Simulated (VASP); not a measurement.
# Pt in VASP: single point with PBE

Aim: the single point of Pt with PBE.

All numbers are computed with VASP 6.6.1; they aren't measurements. Logs are shortened: lines on timing, memory, paths and dates and some standing lists are left out, and cuts for length are marked.

**1. The cell of the first run**

The cell holds a slab with vacuum, 7 atoms: a = 2.775 Å, b = 2.775 Å, c = 28.593 Å, α = 90.00°, β = 90.00°, γ = 60.00°.

**2. Single point, PBE**

Input file INCAR:

```
SYSTEM = Pt
PREC = Accurate
ENCUT = 400
EDIFF = 1E-6
ISMEAR = 0
SIGMA = 0.1
LREAL = .FALSE.
LASPH = .TRUE.
NELM = 120
ALGO = Normal
ISIF = 2
LWAVE = .FALSE.
LCHARG = .TRUE.
LDIPOL = .TRUE.
IDIPOL = 3
DIPOL = 0.5 0.5 0.500
GGA = PE
LELF = .TRUE.
LVHAR = .TRUE.
LVACPOTAV = .TRUE.
NBANDS = 44
GGA_COMPAT = .FALSE.
NELMDL = -8
```

Input file KPOINTS:

```
Automatic mesh
0
G
  16 16 1
  0 0 0
```

Input file POSCAR:

```
Pt
1.0
    2.7746870094      0.0000000000      0.0000000000
    1.3873435047      2.4029494377      0.0000000000
    0.0000000000      0.0000000000     28.5931347378
Pt
7
Direct
    0.0000000000      0.0000000000      0.2559121970
    0.3333333333      0.3333333333      0.3379330021
    0.6666666667      0.6666666667      0.4189835921
    0.0000000000      0.0000000000      0.4999999994
    0.3333333333      0.3333333333      0.5810164069
    0.6666666667      0.6666666667      0.6620669976
    0.0000000000      0.0000000000      0.7440878049
```

Potentials or basis: VASP PAW PBE potentials, release 64 (Pt).

Command:

```console
$ cat potpaw_PBE.64/Pt/POTCAR > POTCAR
$ mpirun -np 1 vasp_std > vasp.out
```

OUTCAR:

```text
SYSTEM = Pt
   PREC = Accurate
   ENCUT = 400
   EDIFF = 1E-6
   ISMEAR = 0
   LREAL = .FALSE.
   LASPH = .TRUE.
   NELM = 120
   ISIF = 2
   GGA = PE
   NELMDL = -8

 ion  position               nearest neighbor table
   1  0.000  0.000  0.256-   2 2.84   2 2.84   2 2.84
   2  0.333  0.333  0.338-   3 2.82   3 2.82   3 2.82   1 2.84   1 2.84   1 2.84
   3  0.667  0.667  0.419-   4 2.82   4 2.82   4 2.82   2 2.82   2 2.82   2 2.82
   4  0.000  0.000  0.500-   3 2.82   3 2.82   3 2.82   5 2.82   5 2.82   5 2.82
   5  0.333  0.333  0.581-   4 2.82   4 2.82   4 2.82   6 2.82   6 2.82   6 2.82
   6  0.667  0.667  0.662-   5 2.82   5 2.82   5 2.82   7 2.84   7 2.84   7 2.84
   7  0.000  0.000  0.744-   6 2.84   6 2.84   6 2.84

  LATTYP: Found a hexagonal cell.
 ALAT       =     2.7746870094
 C/A-ratio  =    10.3049946321

  Lattice vectors:

 A1 = (  -1.3873435047,  -2.4029494377,   0.0000000000)
 A2 = (   2.7746870094,   0.0000000000,   0.0000000000)
 A3 = (   0.0000000000,   0.0000000000,  28.5931347378)

Analysis of symmetry for initial positions (statically):
=====================================================================
 Subroutine PRICEL returns:
 Original cell was already a primitive cell.

 Routine SETGRP: Setting up the symmetry group for a
 hexagonal supercell.

 Subroutine GETGRP returns: Found 12 space group operations
 (whereof 12 operations were pure point group operations)
 out of a pool of 24 trial point group operations.

The static configuration has the point symmetry D_3d.

Analysis of symmetry for dynamics (positions and initial velocities):
=====================================================================
 Subroutine PRICEL returns:
 Original cell was already a primitive cell.

 Routine SETGRP: Setting up the symmetry group for a
 hexagonal supercell.

 Subroutine GETGRP returns: Found 12 space group operations
 (whereof 12 operations were pure point group operations)
 out of a pool of 24 trial point group operations.

The dynamic configuration has the point symmetry D_3d.

 Subroutine INISYM returns: Found 12 space group operations
 (whereof 12 operations are pure point group operations),
 and found     1 'primitive' translations

----------------------------------------------------------------------------------------

[... 103 lines left out ...]
   LREAL  =      F    real-space projection
   EDIFFG = 0.1E-04   stopping-criterion for IOM
   NSW    =      0    number of steps for IOM
   IBRION =     -1    ionic relax: 0-MD 1-quasi-New 2-CG
   NFREE  =      0    steps in history (QN), initial steepest desc. (CG)
   ISIF   =      2    stress and relaxation
   ISYM   =      2    0-nonsym 1-usesym 2-fastsym
   POTIM  = 0.5000    time-step for ionic-motion
   TEBEG  =    0.0;   TEEND  =   0.0 temperature during run
   PSTRESS=    0.0 pullay stress
   NELECT =      70.0000    total number of electrons
   NUPDOWN=      -1.0000    fix difference up-down
   EMIN   =  10.00;   EMAX   =-10.00  energy-range for DOS
   EFERMI =   0.00;   METHOD = LEGACY
   ISMEAR =     0;   SIGMA  =   0.10  broadening in eV -4-tet -1-fermi 0-gaus
   EFERMI_NEDOS =   21; number of points for ismear=-14 and -15
   IALGO  =     38    algorithm
   IMIX   =      4    mixing-type and parameters
     AMIX     =   0.40;   BMIX     =  1.00
     AMIX_MAG =   1.60;   BMIX_MAG =  1.00
  volume/ion in A,a.u.               =      27.23       183.79
  Fermi-wavevector in a.u.,A,eV,Ry     =   1.172287  2.215302 18.697907  1.374257
  Thomas-Fermi vector in A             =   2.308718
   LORBIT       =      0    0 simple, 1 ext, 2 COOP (PROOUT), +10 PAW based schemes
   GGA     = PE    functional components
   LHFCALC =     F    Hartree Fock is set to
   AEXX    =    0.0000 exact exchange contribution
   IVDW    =     0    specifies the selected vdW correction
   LEPSILON=     F    determine dielectric tensor
   LRPA    =     F    only Hartree local field effects (RPA)
 non-spin polarized calculation
 Gauss-broadening in eV      SIGMA  =   0.10
  energy-cutoff  :      400.00
  volume of cell :      190.64
 maximum number of plane-waves:      3519
   NGX =  9   NGY =  9   NGZ = 93

 dipolmoment           0.000000      0.000000     -0.000000 electrons x Angstroem

 number of electron      70.0000022 magnetization

 dipolmoment           0.000000      0.000000      0.000000 electrons x Angstroem

 Free energy of the ion-electron system (eV)
  ---------------------------------------------------
  ext. energy  EPLUGINS =         0.00000000
  ---------------------------------------------------
  free energy    TOTEN  =       -41.50286428 eV

  energy without entropy =      -41.41739842  energy(sigma->0) =      -41.46013135

 E-fermi :   3.6129     XC(G=0):  -8.2107

 val. band max:        3.6103011944   @ k =  -0.3750   0.2500   0.0000
 cond. band min:       3.6147173934   @ k =   0.3125   0.0625   0.0000
 fundamental gap:      0.0044161990
 Fermi energy:         3.6128597468

 k-point     1 :       0.0000    0.0000    0.0000
  band No.  band energies     occupation
      1      -6.1270      2.00000
      2      -5.5724      2.00000
      3      -4.8242      2.00000
      4      -4.0928      2.00000
      5      -3.6262      2.00000
      6      -3.3391      2.00000
[... 1117 lines left out ...]
     43      10.8964      0.00000
     44      11.5748      0.00000

 [... further k-points ...]
[... 5 lines left out ...]
  --------------------------------------------------------------------------------------
  -------------------------------------------------------------------------------------
  Total       -1.9265505     -1.9265505     -0.3393532      0.0000000      0.0000000      0.0000000
  in kB      -16.1908848    -16.1908848     -2.8519511      0.0000000      0.0000000      0.0000000
  external PRESSURE =     -11.7445736 kB  Pullay stress =       0.0000000 kB

 VOLUME and BASIS-vectors are now :
 -----------------------------------------------------------------------------
  energy-cutoff  :      400.00
  volume of cell :      190.64
      direct lattice vectors                 reciprocal lattice vectors
     2.774687009  0.000000000  0.000000000     0.360401010 -0.208077620  0.000000000
     1.387343505  2.402949438  0.000000000     0.000000000  0.416155240  0.000000000
     0.000000000  0.000000000 28.593134738     0.000000000  0.000000000  0.034973430

 POSITION                                       TOTAL-FORCE (eV/Angst)
 -----------------------------------------------------------------------------------
      0.00000      0.00000      7.31733         0.000000      0.000000      0.021179
      1.38734      0.80098      9.66256        -0.000000     -0.000000     -0.003793
      2.77469      1.60197     11.98005         0.000000      0.000000     -0.001449
      0.00000      0.00000     14.29657        -0.000000      0.000000     -0.000000
      1.38734      0.80098     16.61308         0.000000      0.000000      0.001449
      2.77469      1.60197     18.93057         0.000000      0.000000      0.003793
      0.00000      0.00000     21.27580        -0.000000     -0.000000     -0.021179
 -----------------------------------------------------------------------------------
    total drift:                                0.000000      0.000000      0.000001

  FREE ENERGIE OF THE ION-ELECTRON SYSTEM (eV)
  ---------------------------------------------------
  free  energy   TOTEN  =       -41.5028642821 eV

  energy  without entropy=      -41.4173984208  energy(sigma->0) =      -41.46013135

 vacuum level on the upper side and lower side of the slab         9.325         9.325
```

OSZICAR:

```text
N       E                     dE             d eps       ncg     rms          rms(c)
DAV:   1     0.403339220412E+03    0.40334E+03   -0.29495E+04  2656   0.117E+03
DAV:   2    -0.243033695598E+02   -0.42764E+03   -0.40404E+03  3128   0.274E+02
DAV:   3    -0.435540883142E+02   -0.19251E+02   -0.17784E+02  3128   0.524E+01
[... 25 lines left out ...]
DAV:  29    -0.415028565598E+02   -0.48627E-05   -0.47486E-06  1832   0.940E-03    0.129E-03
DAV:  30    -0.415028588399E+02   -0.22802E-05   -0.24858E-07  1568   0.220E-03    0.246E-03
DAV:  31    -0.415028607939E+02   -0.19539E-05   -0.97261E-08  1500   0.142E-03    0.172E-03
DAV:  32    -0.415028638302E+02   -0.30363E-05   -0.66291E-07  1572   0.353E-03    0.413E-03
DAV:  33    -0.415028642821E+02   -0.45189E-06   -0.11533E-07  1540   0.154E-03
   1 F= -.41502864E+02 E0= -.41460131E+02  d E =-.854659E-01
```

stdout:

```text
POSCAR found type information on POSCAR Pt
 POSCAR found :  1 types and       7 ions
 scaLAPACK will be used
 LDA part: xc-table for (Slater+PW92), standard interpolation
 POSCAR, INCAR and KPOINTS ok, starting setup
 FFT: planning ... GRIDC
 FFT: planning ... GRID_SOFT
 FFT: planning ... GRID
 WAVECAR not read
 entering main loop
 -----------------------------------------------------------------------------
|                                                                             |
|           W    W    AA    RRRRR   N    N  II  N    N   GGGG   !!!           |
|           W    W   A  A   R    R  NN   N  II  NN   N  G    G  !!!           |
|           W    W  A    A  R    R  N N  N  II  N N  N  G       !!!           |
|           W WW W  AAAAAA  RRRRR   N  N N  II  N  N N  G  GGG   !            |
|           WW  WW  A    A  R   R   N   NN  II  N   NN  G    G                |
|           W    W  A    A  R    R  N    N  II  N    N   GGGG   !!!           |
|                                                                             |
|     Did not find any points to average over, which means that no vacuum     |
|     field-free region was found. Please increase the size of  your cell     |
|     in the dimension of the dipole correction to obtain accurate            |
|     workfunction values.                                                    |
|                                                                             |
 -----------------------------------------------------------------------------
```

It took 6.5 min on 1 thread of Intel Xeon (Emerald Rapids), shared host; peak memory 0.3 GiB.

What came out:

- Free energy: -41.5029 eV
- Largest force: 0.021 eV/Å
- Band gap on the k mesh: zero (bands 35 and 36 overlap by 1.58 eV)

Forces on the atoms (eV/Å):
```
Pt   0.000  0.000  0.021
Pt   0.000  0.000 -0.004
Pt   0.000  0.000 -0.001
Pt   0.000  0.000  0.000
Pt   0.000  0.000  0.001
Pt   0.000  0.000  0.004
Pt   0.000  0.000 -0.021
```

Levels at points of the mesh, in eV from the Fermi level:
```tsv
k point	band 33	band 34	band 35	band 36	band 37	band 38
(0.00, 0.00, 0.00)	-1.30	-0.95	-0.95	-0.53	-0.53	-0.16
(0.50, 0.00, 0.00)	0.42	0.52	0.63	0.64	1.65	2.26
```

Caveat: spin-orbit coupling is left out, which moves the levels of the heavy elements.
